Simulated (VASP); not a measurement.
# SiO2 (P1) in VASP: single point with PBE

Aim: the single point of SiO2 with PBE.

All numbers are computed with VASP 6.6.1; they aren't measurements. Logs are shortened: lines on timing, memory, paths and dates and some standing lists are left out, and cuts for length are marked.

## Step 1: The cell of the first run

The typed cell holds 9 atoms: a = 5.094 Å, b = 5.095 Å, c = 5.567 Å, α = 89.55°, β = 90.29°, γ = 119.93°.

## Step 2: Single point, PBE

INCAR

```
ALGO = Normal
EDIFF = 1E-7
ENCUT = 520
GGA = PE
ISIF = 2
ISMEAR = 0
LASPH = T
LCHARG = F
LREAL = F
LWAVE = F
NBANDS = 34
NELM = 60
PREC = Accurate
SIGMA = 0.1
```

KPOINTS

```
k-points
0
Gamma
  3 3 4
```

POSCAR

```
SiO2
1.0
    5.0939058791      0.0026828431     -0.0131833587
   -2.5446338682      4.4141336207      0.0203296157
   -0.0138603873      0.0171139451      5.5668798619
Si O
3 6
Direct
    0.9965634737      0.5071648269      0.8334722070
    0.4937353589      0.4950962879      0.1665806635
    0.5097873843     -0.0021169671      0.4999563800
    0.7713416940      0.5877539239     -0.0197989474
    0.1883372360      0.4206654069      0.0199103534
    0.8055810720      0.2178985264      0.6596738190
    0.2204990982      0.8027346597      0.6740177831
    0.4224892621      0.1934104066      0.3181625642
    0.5916654208      0.7773929289      0.3480251771
```

Potentials or basis: VASP PAW PBE potentials, release 64 (Si, O).

Launch:

```sh
$ cat potpaw_PBE.64/Si/POTCAR potpaw_PBE.64/O/POTCAR > POTCAR
$ mpirun -np 1 vasp_std > vasp.out
```

OUTCAR:

```text
EDIFF = 1E-7
   ENCUT = 520
   GGA = PE
   ISIF = 2
   ISMEAR = 0
   LASPH = T
   LREAL = F
   NELM = 60
   PREC = Accurate

 ion  position               nearest neighbor table
   1  0.997  0.507  0.833-   7 1.62   6 1.62   4 1.62   5 1.62   2 3.15
   2  0.494  0.495  0.167-   8 1.62   5 1.62   9 1.62   4 1.62   3 3.14   1 3.15
   3  0.510  0.998  0.500-   6 1.62   8 1.62   7 1.62   9 1.62   2 3.14
   4  0.771  0.588  0.980-   1 1.62   2 1.62
   5  0.188  0.421  0.020-   2 1.62   1 1.62
   6  0.806  0.218  0.660-   3 1.62   1 1.62
   7  0.220  0.803  0.674-   1 1.62   3 1.62
   8  0.422  0.193  0.318-   2 1.62   3 1.62
   9  0.592  0.777  0.348-   3 1.62   2 1.62

  LATTYP: Found a triclinic cell.
 ALAT       =     5.0939236453
 B/A-ratio  =     1.7332297188
 C/A-ratio  =     1.4873008125
 COS(alpha) =     0.0000726827
 COS(beta)  =     0.3393010491
 COS(gamma) =     0.8659583857

  Lattice vectors:

 A1 = (  -5.0939058791,  -0.0026828431,   0.0131833587)
 A2 = (  -7.6431778900,  -4.4194993069,   0.0060371017)
 A3 = (  -2.5584942555,   4.4312475658,   5.5872094776)

Analysis of symmetry for initial positions (statically):
=====================================================================
 Subroutine PRICEL returns:
 Original cell was already a primitive cell.

 Routine SETGRP: Setting up the symmetry group for a
 triclinic supercell.

 Subroutine GETGRP returns: Found  1 space group operations
 (whereof  1 operations were pure point group operations)
 out of a pool of  2 trial point group operations.

The static configuration has the point symmetry C_1 .

Analysis of symmetry for dynamics (positions and initial velocities):
=====================================================================
 Subroutine PRICEL returns:
 Original cell was already a primitive cell.

 Routine SETGRP: Setting up the symmetry group for a
 triclinic supercell.

 Subroutine GETGRP returns: Found  1 space group operations
 (whereof  1 operations were pure point group operations)
 out of a pool of  2 trial point group operations.

The dynamic configuration has the point symmetry C_1 .

 Subroutine INISYM returns: Found  1 space group operations
 (whereof  1 operations are pure point group operations),
 and found     1 'primitive' translations

----------------------------------------------------------------------------------------

                                     Primitive cell

  volume of cell :     125.2083

  direct lattice vectors                    reciprocal lattice vectors
     5.093905879  0.002682843 -0.013183359     0.196253790  0.113134586  0.000140828
    -2.544633868  4.414133621  0.020329616    -0.000121084  0.226478429 -0.000696551
    -0.013860387  0.017113945  5.566879862     0.000465206 -0.000559151  0.179636716

  length of vectors
     5.093923645  5.095110444  5.566923423     0.226528154  0.226479532  0.179638189

  position of ions in fractional coordinates (direct lattice)
     0.996563474  0.507164827  0.833472207
     0.493735359  0.495096288  0.166580663
     0.509787384  0.997883033  0.499956380
     0.771341694  0.587753924  0.980201053
     0.188337236  0.420665407  0.019910353
     0.805581072  0.217898526  0.659673819
     0.220499098  0.802734660  0.674017783
     0.422489262  0.193410407  0.318162564
     0.591665421  0.777392929  0.348025177

  ion indices of the primitive-cell ions
   primitive index   ion index
                 1           1
                 2           2
                 3           3
                 4           4
                 5           5
                 6           6
                 7           7
                 8           8
                 9           9

----------------------------------------------------------------------------------------

 KPOINTS: k-points

Automatic generation of k-mesh.
 Grid dimensions read from file:
 generate k-points for:    3    3    4

 Generating k-lattice:

  Cartesian coordinates                     Fractional coordinates (reciprocal lattice)
     0.065417930  0.037711529  0.000046943     0.333333333  0.000000000  0.000000000
    -0.000040361  0.075492810 -0.000232184     0.000000000  0.333333333  0.000000000
     0.000116301 -0.000139788  0.044909179     0.000000000  0.000000000  0.250000000

  Length of vectors
     0.075509385  0.075493177  0.044909547

  Shift w.r.t. Gamma in fractional coordinates (k-lattice)
     0.000000000  0.000000000  0.000000000

 Subroutine IBZKPT returns following result:
 ===========================================

 Found     19 irreducible k-points:

 Following reciprocal coordinates:
            Coordinates               Weight
  0.000000  0.000000  0.000000      1.000000
  0.333333 -0.000000 -0.000000      2.000000
  0.000000  0.333333 -0.000000      2.000000
  0.333333  0.333333  0.000000      2.000000
 -0.333333  0.333333 -0.000000      2.000000
  0.000000  0.000000  0.250000      2.000000
[... 11 lines left out ...]
  0.333333  0.333333  0.500000      2.000000
 -0.333333  0.333333  0.500000      2.000000
   k-points           NKPTS =     19   k-points in BZ     NKDIM =     19   number of bands    NBANDS=     34
   number of dos      NEDOS =    301   number of ions     NIONS =      9
   total plane-waves  NPLWV =  67200
   dimension x,y,z NGX =    40 NGY =   40 NGZ =   42
   dimension x,y,z NGXF=    80 NGYF=   80 NGZF=   84
   ions per type =               3   6
   NGX,Y,Z   is equivalent  to a cutoff of  13.05, 13.05, 12.54 a.u.
   NGXF,Y,Z  is equivalent  to a cutoff of  26.11, 26.10, 25.09 a.u.
 SYSTEM =  unknown system
   PREC   = accura    normal or accurate (medium, high low for compatibility)
   ISTART =      0    job   : 0-new  1-cont  2-samecut
   ICHARG =      2    charge: 1-file 2-atom 10-const
   ISPIN  =      1    spin polarized calculation?
   LNONCOLLINEAR =      F non collinear calculations
   LSORBIT =      F    spin-orbit coupling
   LASPH  =      T    aspherical Exc in radial PAW
   ENCUT  =  520.0 eV  38.22 Ry    6.18 a.u.   9.47  9.47 10.35*2*pi/ulx,y,z
   NELM   =     60;   NELMIN=  2; NELMDL= -5     # of ELM steps
   EDIFF  = 0.1E-06   stopping-criterion for ELM
   LREAL  =      F    real-space projection
   EDIFFG = 0.1E-05   stopping-criterion for IOM
   NSW    =      0    number of steps for IOM
   IBRION =     -1    ionic relax: 0-MD 1-quasi-New 2-CG
   NFREE  =      0    steps in history (QN), initial steepest desc. (CG)
   ISIF   =      2    stress and relaxation
   ISYM   =      2    0-nonsym 1-usesym 2-fastsym
   POTIM  = 0.5000    time-step for ionic-motion
   TEBEG  =    0.0;   TEEND  =   0.0 temperature during run
   PSTRESS=    0.0 pullay stress
   NELECT =      48.0000    total number of electrons
   NUPDOWN=      -1.0000    fix difference up-down
   EMIN   =  10.00;   EMAX   =-10.00  energy-range for DOS
   EFERMI =   0.00;   METHOD = LEGACY
   ISMEAR =     0;   SIGMA  =   0.10  broadening in eV -4-tet -1-fermi 0-gaus
   EFERMI_NEDOS =   21; number of points for ismear=-14 and -15
   IALGO  =     38    algorithm
   IMIX   =      4    mixing-type and parameters
     AMIX     =   0.40;   BMIX     =  1.00
     AMIX_MAG =   1.60;   BMIX_MAG =  1.00
  volume/ion in A,a.u.               =      13.91        93.88
  Fermi-wavevector in a.u.,A,eV,Ry     =   1.189262  2.247379 19.243319  1.414344
  Thomas-Fermi vector in A             =   2.325373
   LORBIT       =      0    0 simple, 1 ext, 2 COOP (PROOUT), +10 PAW based schemes
   GGA     = PE    functional components
   LHFCALC =     F    Hartree Fock is set to
   AEXX    =    0.0000 exact exchange contribution
   IVDW    =     0    specifies the selected vdW correction
   LEPSILON=     F    determine dielectric tensor
   LRPA    =     F    only Hartree local field effects (RPA)
 non-spin polarized calculation
 Gauss-broadening in eV      SIGMA  =   0.10
  energy-cutoff  :      520.00
  volume of cell :      125.21
 maximum number of plane-waves:      3400
 NGX is ok and might be reduce to    40
   NGX = 19   NGY = 19   NGZ = 21

 number of electron      48.0000006 magnetization

 Free energy of the ion-electron system (eV)
  ---------------------------------------------------
  ext. energy  EPLUGINS =         0.00000000
  ---------------------------------------------------
  free energy    TOTEN  =       -71.13086147 eV

  energy without entropy =      -71.13086147  energy(sigma->0) =      -71.13086147

 E-fermi :   0.9086     XC(G=0):  -8.6554

 val. band max:        0.3761845166   @ k =   0.0000   0.0000   0.5000
 cond. band min:       5.9506329831   @ k =   0.0000   0.0000   0.0000
 fundamental gap:      5.5744484665
 Fermi energy:         0.9086152153

 k-point     1 :       0.0000    0.0000    0.0000
  band No.  band energies     occupation
      1     -18.8942      2.00000
      2     -17.4779      2.00000
      3     -17.4755      2.00000
      4     -16.8978      2.00000
      5     -16.8642      2.00000
      6     -16.8616      2.00000
[... 26 lines left out ...]
     33      13.1604      0.00000
     34      13.1779      0.00000

 k-point     2 :       0.3333   -0.0000   -0.0000
  band No.  band energies     occupation
      1     -18.6279      2.00000
      2     -17.8272      2.00000
      3     -17.4637      2.00000
      4     -16.8957      2.00000
      5     -16.8850      2.00000
      6     -16.8753      2.00000
[... 26 lines left out ...]
     33      12.3692      0.00000
     34      12.7136      0.00000
[... 590 lines left out ...]
     33      11.7430      0.00000
     34      11.7943      0.00000

 k-point    19 :      -0.3333    0.3333    0.5000
  band No.  band energies     occupation
      1     -18.4317      2.00000
      2     -18.1905      2.00000
      3     -17.3063      2.00000
      4     -16.8997      2.00000
      5     -16.8812      2.00000
      6     -16.8642      2.00000
[... 26 lines left out ...]
     33      11.9645      0.00000
     34      12.1165      0.00000

------------------------ aborting loop because EDIFF is reached ----------------------------------------

  FORCE on cell =-STRESS in cart. coord.  units (eV):
  Direction    XX          YY          ZZ          XY          YZ          ZX
  --------------------------------------------------------------------------------------
  -------------------------------------------------------------------------------------
  Total       -0.0783189      0.0221422      0.1210842      0.0177359     -0.0326442      0.0449303
  in kB       -1.0021756      0.2833335      1.5494052      0.2269501     -0.4177188      0.5749328
  external PRESSURE =       0.2768543 kB  Pullay stress =       0.0000000 kB

 VOLUME and BASIS-vectors are now :
 -----------------------------------------------------------------------------
  energy-cutoff  :      520.00
  volume of cell :      125.21
      direct lattice vectors                 reciprocal lattice vectors
     5.093905879  0.002682843 -0.013183359     0.196253790  0.113134586  0.000140828
    -2.544633868  4.414133621  0.020329616    -0.000121084  0.226478429 -0.000696551
    -0.013860387  0.017113945  5.566879862     0.000465206 -0.000559151  0.179636716

 POSITION                                       TOTAL-FORCE (eV/Angst)
 -----------------------------------------------------------------------------------
      3.77430      2.25563      4.63701         0.014730      0.003144     -0.008926
      1.25289      2.18960      0.93089         0.011824     -0.002468      0.003640
      0.05063      4.41471      2.79676         0.005285      0.010213      0.008282
      2.41994      2.61327      5.45844        -0.004591     -0.026334     -0.010749
     -0.11134      1.85772      0.11691        -0.017607      0.020826      0.021682
      3.53994      0.97528      3.66613        -0.020349      0.020925     -0.018428
     -0.92881      3.55550      3.76559         0.024368      0.001316      0.011676
      1.65555      0.86032      1.76953         0.021066     -0.003539     -0.021424
      1.03088      3.43906      1.94542        -0.034726     -0.024082      0.014248
 -----------------------------------------------------------------------------------
    total drift:                               -0.000122      0.000176     -0.000003

  FREE ENERGIE OF THE ION-ELECTRON SYSTEM (eV)
  ---------------------------------------------------
  free  energy   TOTEN  =       -71.1308614663 eV

  energy  without entropy=      -71.1308614663  energy(sigma->0) =      -71.13086147
```

It took 33 s on 1 thread of Intel Xeon 6975P-C (Granite Rapids), shared host; peak memory 0.25 GiB.

Results:

```
Free energy            : -71.1309 eV
Pressure               : 0.0 GPa
Largest force          : 0.045 eV/Å
Band gap on the k mesh : 5.57 eV, indirect (least direct gap 5.79 eV)
```

Forces on the atoms (eV/Å):
```
Si   0.015  0.003 -0.009
Si   0.012 -0.002  0.004
Si   0.005  0.010  0.008
O   -0.005 -0.026 -0.011
O   -0.018  0.021  0.022
O   -0.020  0.021 -0.018
O    0.024  0.001  0.012
O    0.021 -0.004 -0.021
O   -0.035 -0.024  0.014
```

Stress tensor (GPa, compression positive):
```
-0.10  0.02  0.06
 0.02  0.03 -0.04
 0.06 -0.04  0.15
```

Caveat: the k points lie up to 0.47 Å⁻¹ apart.
